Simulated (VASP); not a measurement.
# Cs3Pr in VASP: a series of runs

The runs below take Cs3Pr through single point, relaxation of cell and atoms, with PBE.

Everything below comes from runs of VASP 6.6.1. Logs are shortened: lines on timing, memory, paths and dates and some standing lists are left out, and cuts for length are marked.

## Step 1: The cell of the first run

Symmetry: Fm-3m, No. 225, cubic system. Conventional cell: a = 13.409 Å, b = 13.409 Å, c = 13.409 Å, α = 90.00°, β = 90.00°, γ = 90.00°.

The cell was generated, and may not be a known phase.

## Step 2: Single point, PBE

Input file INCAR:

```
SYSTEM = Cs3Pr
  ALGO = Normal
  EDIFF = 1E-6
  ENCUT = 500
  GGA = PE
  GGA_COMPAT = .False.
  ISIF = 2
  ISMEAR = 0
  LASPH = .True.
  LCHARG = .False.
  LMAXMIX = 6
  LREAL = .False.
  LWAVE = .False.
  NBANDS = 48
  NELM = 200
  PREC = Accurate
  SIGMA = 0.2
```

Input file KPOINTS:

```
k-points
0
Gamma
  3 3 3
  0 0 0
```

Input file POSCAR:

```
Cs3Pr
1.0
    0.0000000000      6.7046352149      6.7046352149
    6.7046352149      0.0000000000      6.7046352149
    6.7046352149      6.7046352149      0.0000000000
Cs Pr
6 2
Direct
    0.2478402838      0.7521597162      0.7521597162
    0.7521597162      0.2478402838      0.2478402838
    0.7521597162      0.2478402838      0.7521597162
    0.2478402838      0.7521597162      0.2478402838
    0.7521597162      0.7521597162      0.2478402838
    0.2478402838      0.2478402838      0.7521597162
    0.7500000000      0.7500000000      0.7500000000
    0.2500000000      0.2500000000      0.2500000000
```

Potentials or basis: VASP PAW PBE potentials, release 64 (Cs_sv, Pr_3), 4f in core.

The run is started by

```bash
$ cat potpaw_PBE.64/Cs_sv/POTCAR potpaw_PBE.64/Pr_3/POTCAR > POTCAR
$ mpirun -np 1 vasp_std > vasp.out
```

OUTCAR:

```text
SYSTEM = Cs3Pr
   EDIFF = 1E-6
   ENCUT = 500
   GGA = PE
   ISIF = 2
   ISMEAR = 0
   LASPH = .True.
   LREAL = .False.
   NELM = 200
   PREC = Accurate

 ion  position               nearest neighbor table
   1  0.248  0.752  0.752-
   2  0.752  0.248  0.248-
   3  0.752  0.248  0.752-
   4  0.248  0.752  0.248-
   5  0.752  0.752  0.248-
   6  0.248  0.248  0.752-
   7  0.750  0.750  0.750-
   8  0.250  0.250  0.250-

  LATTYP: Found a face centered cubic cell.
 ALAT       =    13.4092704298

  Lattice vectors:

 A1 = (   0.0000000000,   6.7046352149,   6.7046352149)
 A2 = (   6.7046352149,   0.0000000000,   6.7046352149)
 A3 = (   6.7046352149,   6.7046352149,   0.0000000000)

Analysis of symmetry for initial positions (statically):
=====================================================================
 Subroutine PRICEL returns:
 Original cell was already a primitive cell.

 Routine SETGRP: Setting up the symmetry group for a
 face centered cubic supercell.

 Subroutine GETGRP returns: Found 48 space group operations
 (whereof 48 operations were pure point group operations)
 out of a pool of 48 trial point group operations.

The static configuration has the point symmetry O_h .

Analysis of symmetry for dynamics (positions and initial velocities):
=====================================================================
 Subroutine PRICEL returns:
 Original cell was already a primitive cell.

 Routine SETGRP: Setting up the symmetry group for a
 face centered cubic supercell.

 Subroutine GETGRP returns: Found 48 space group operations
 (whereof 48 operations were pure point group operations)
 out of a pool of 48 trial point group operations.

The dynamic configuration has the point symmetry O_h .

 Subroutine INISYM returns: Found 48 space group operations
 (whereof 48 operations are pure point group operations),
 and found     1 'primitive' translations

----------------------------------------------------------------------------------------

                                     Primitive cell

  volume of cell :     602.7753

  direct lattice vectors                    reciprocal lattice vectors
     0.000000000  6.704635215  6.704635215    -0.074575273  0.074575273  0.074575273
     6.704635215  0.000000000  6.704635215     0.074575273 -0.074575273  0.074575273
     6.704635215  6.704635215  0.000000000     0.074575273  0.074575273 -0.074575273

  length of vectors
     9.481786052  9.481786052  9.481786052     0.129168161  0.129168161  0.129168161

  position of ions in fractional coordinates (direct lattice)
     0.247840284  0.752159716  0.752159716
     0.752159716  0.247840284  0.247840284
     0.752159716  0.247840284  0.752159716
     0.247840284  0.752159716  0.247840284
     0.752159716  0.752159716  0.247840284
     0.247840284  0.247840284  0.752159716
     0.750000000  0.750000000  0.750000000
     0.250000000  0.250000000  0.250000000

  ion indices of the primitive-cell ions
   primitive index   ion index
                 1           1
                 2           2
                 3           3
                 4           4
                 5           5
                 6           6
                 7           7
                 8           8

----------------------------------------------------------------------------------------

 KPOINTS: k-points

Automatic generation of k-mesh.
 Grid dimensions read from file:
 generate k-points for:    3    3    3

 Generating k-lattice:

  Cartesian coordinates                     Fractional coordinates (reciprocal lattice)
    -0.024858424  0.024858424  0.024858424     0.333333333  0.000000000  0.000000000
     0.024858424 -0.024858424  0.024858424     0.000000000  0.333333333  0.000000000
     0.024858424  0.024858424 -0.024858424     0.000000000  0.000000000  0.333333333

  Length of vectors
     0.043056054  0.043056054  0.043056054

  Shift w.r.t. Gamma in fractional coordinates (k-lattice)
     0.000000000  0.000000000  0.000000000

 Subroutine IBZKPT returns following result:
 ===========================================

 Found      4 irreducible k-points:

 Following reciprocal coordinates:
            Coordinates               Weight
  0.000000  0.000000  0.000000      1.000000
  0.333333  0.000000  0.000000      8.000000
  0.333333  0.333333  0.000000      6.000000
 -0.333333  0.333333  0.000000     12.000000
   k-points           NKPTS =      4   k-points in BZ     NKDIM =      4   number of bands    NBANDS=     48
   number of dos      NEDOS =    301   number of ions     NIONS =      8
   total plane-waves  NPLWV = 343000
   dimension x,y,z NGX =    70 NGY =   70 NGZ =   70
   dimension x,y,z NGXF=   140 NGYF=  140 NGZF=  140
   ions per type =               6   2
   NGX,Y,Z   is equivalent  to a cutoff of  12.27, 12.27, 12.27 a.u.
   NGXF,Y,Z  is equivalent  to a cutoff of  24.55, 24.55, 24.55 a.u.
 SYSTEM =  Cs3Pr
   PREC   = accura    normal or accurate (medium, high low for compatibility)
   ISTART =      0    job   : 0-new  1-cont  2-samecut
   ICHARG =      2    charge: 1-file 2-atom 10-const
   ISPIN  =      1    spin polarized calculation?
   LNONCOLLINEAR =      F non collinear calculations
   LSORBIT =      F    spin-orbit coupling
   LASPH  =      T    aspherical Exc in radial PAW
   ENCUT  =  500.0 eV  36.75 Ry    6.06 a.u.  17.29 17.29 17.29*2*pi/ulx,y,z
   NELM   =    200;   NELMIN=  2; NELMDL= -5     # of ELM steps
   EDIFF  = 0.1E-05   stopping-criterion for ELM
   LREAL  =      F    real-space projection
[... 7 lines left out ...]
   TEBEG  =    0.0;   TEEND  =   0.0 temperature during run
   PSTRESS=    0.0 pullay stress
   NELECT =      76.0000    total number of electrons
   NUPDOWN=      -1.0000    fix difference up-down
   EMIN   =  10.00;   EMAX   =-10.00  energy-range for DOS
   EFERMI =   0.00;   METHOD = LEGACY
   ISMEAR =     0;   SIGMA  =   0.20  broadening in eV -4-tet -1-fermi 0-gaus
   EFERMI_NEDOS =   21; number of points for ismear=-14 and -15
   IALGO  =     38    algorithm
   IMIX   =      4    mixing-type and parameters
     AMIX     =   0.40;   BMIX     =  1.00
     AMIX_MAG =   1.60;   BMIX_MAG =  1.00
  volume/ion in A,a.u.               =      75.35       508.47
  Fermi-wavevector in a.u.,A,eV,Ry     =   0.820907  1.551290  9.168818  0.673889
  Thomas-Fermi vector in A             =   1.931973
   LORBIT       =      0    0 simple, 1 ext, 2 COOP (PROOUT), +10 PAW based schemes
   GGA     = PE    functional components
   LHFCALC =     F    Hartree Fock is set to
   AEXX    =    0.0000 exact exchange contribution
   IVDW    =     0    specifies the selected vdW correction
   LEPSILON=     F    determine dielectric tensor
   LRPA    =     F    only Hartree local field effects (RPA)
 non-spin polarized calculation
 Gauss-broadening in eV      SIGMA  =   0.20
  energy-cutoff  :      500.00
  volume of cell :      602.78
 maximum number of plane-waves:     15353
 NGX is ok and might be reduce to    70
   NGX = 35   NGY = 35   NGZ = 35

 number of electron      76.0000001 magnetization

 Free energy of the ion-electron system (eV)
  ---------------------------------------------------
  ext. energy  EPLUGINS =         0.00000000
  ---------------------------------------------------
  free energy    TOTEN  =        -9.81398623 eV

  energy without entropy =       -9.45406528  energy(sigma->0) =       -9.63402576

 E-fermi :   1.2584     XC(G=0):  -6.6820

 val. band max:        1.2086922037   @ k =  -0.3333   0.3333   0.0000
 cond. band min:       1.3134418978   @ k =   0.3333   0.0000   0.0000
 fundamental gap:      0.1047496942
 Fermi energy:         1.2583705611

 k-point     1 :       0.0000    0.0000    0.0000
  band No.  band energies     occupation
      1     -36.8408      2.00000
      2     -36.8408      2.00000
      3     -22.0151      2.00000
      4     -21.9868      2.00000
      5     -21.9868      2.00000
      6     -21.9868      2.00000
[... 40 lines left out ...]
     47       2.3792      0.00000
     48       2.3792      0.00000

 k-point     2 :       0.3333    0.0000    0.0000
  band No.  band energies     occupation
      1     -36.8408      2.00000
      2     -36.8408      2.00000
      3     -22.0082      2.00000
      4     -21.9938      2.00000
      5     -21.9835      2.00000
      6     -21.9835      2.00000
[... 40 lines left out ...]
     47       2.3801      0.00000
     48       2.3803      0.00000

 k-point     3 :       0.3333    0.3333    0.0000
  band No.  band energies     occupation
      1     -36.8408      2.00000
      2     -36.8408      2.00000
      3     -22.0064      2.00000
      4     -21.9869      2.00000
      5     -21.9869      2.00000
      6     -21.9869      2.00000
[... 40 lines left out ...]
     47       2.0101      0.00000
     48       2.2725      0.00000

 k-point     4 :      -0.3333    0.3333    0.0000
  band No.  band energies     occupation
      1     -36.8408      2.00000
      2     -36.8408      2.00000
      3     -22.0001      2.00000
      4     -21.9964      2.00000
      5     -21.9870      2.00000
      6     -21.9835      2.00000
[... 40 lines left out ...]
     47       2.1344      0.00000
     48       2.2021      0.00000

------------------------ aborting loop because EDIFF is reached ----------------------------------------

  FORCE on cell =-STRESS in cart. coord.  units (eV):
  Direction    XX          YY          ZZ          XY          YZ          ZX
  --------------------------------------------------------------------------------------
  -------------------------------------------------------------------------------------
  Total        0.5238065      0.5238065      0.5238065     -0.0000000     -0.0000000      0.0000000
  in kB        1.3922782      1.3922782      1.3922782     -0.0000000     -0.0000000      0.0000000
  external PRESSURE =       1.3922782 kB  Pullay stress =       0.0000000 kB

 VOLUME and BASIS-vectors are now :
 -----------------------------------------------------------------------------
  energy-cutoff  :      500.00
  volume of cell :      602.78
      direct lattice vectors                 reciprocal lattice vectors
     0.000000000  6.704635215  6.704635215    -0.074575273  0.074575273  0.074575273
     6.704635215  0.000000000  6.704635215     0.074575273 -0.074575273  0.074575273
     6.704635215  6.704635215  0.000000000     0.074575273  0.074575273 -0.074575273

 POSITION                                       TOTAL-FORCE (eV/Angst)
 -----------------------------------------------------------------------------------
     10.08591      6.70464      6.70464        -0.049090      0.000000      0.000000
      3.32336      6.70464      6.70464         0.049090      0.000000      0.000000
      6.70464     10.08591      6.70464        -0.000000     -0.049090      0.000000
      6.70464      3.32336      6.70464        -0.000000      0.049090      0.000000
      6.70464      6.70464     10.08591        -0.000000      0.000000     -0.049090
      6.70464      6.70464      3.32336        -0.000000      0.000000      0.049090
     10.05695     10.05695     10.05695        -0.000000      0.000000      0.000000
      3.35232      3.35232      3.35232        -0.000000      0.000000      0.000000
 -----------------------------------------------------------------------------------
    total drift:                                0.000000      0.000000      0.000000

  FREE ENERGIE OF THE ION-ELECTRON SYSTEM (eV)
  ---------------------------------------------------
  free  energy   TOTEN  =        -9.8139862295 eV

  energy  without entropy=       -9.4540652829  energy(sigma->0) =       -9.63402576
```

Wall time 3.7 min (1 thread of Intel Xeon Platinum 8488C (Sapphire Rapids), shared host); peak memory 0.7 GiB.

Results:

```yaml
Free_energy: -9.8140 eV
Pressure: 0.1 GPa
Largest_force: 0.049 eV/Å
Band_gap_on_the_k_mesh: zero (bands 38 and 39 overlap by 0.48 eV)
```

Forces in eV/Å, atoms in the order of the input:
```
Cs  -0.049  0.000  0.000
Cs   0.049  0.000  0.000
Cs   0.000 -0.049  0.000
Cs   0.000  0.049  0.000
Cs   0.000  0.000 -0.049
Cs   0.000  0.000  0.049
Pr   0.000  0.000  0.000
Pr   0.000  0.000  0.000
```

Caveat: spin-orbit coupling is left out, which moves the levels of the heavy elements; the 4f electrons are frozen in the core, so they carry no moment and show no levels.

(Part 1 of 2 ends here.)

The gap in the log of VASP goes by the Fermi energy; the results here count the filled bands.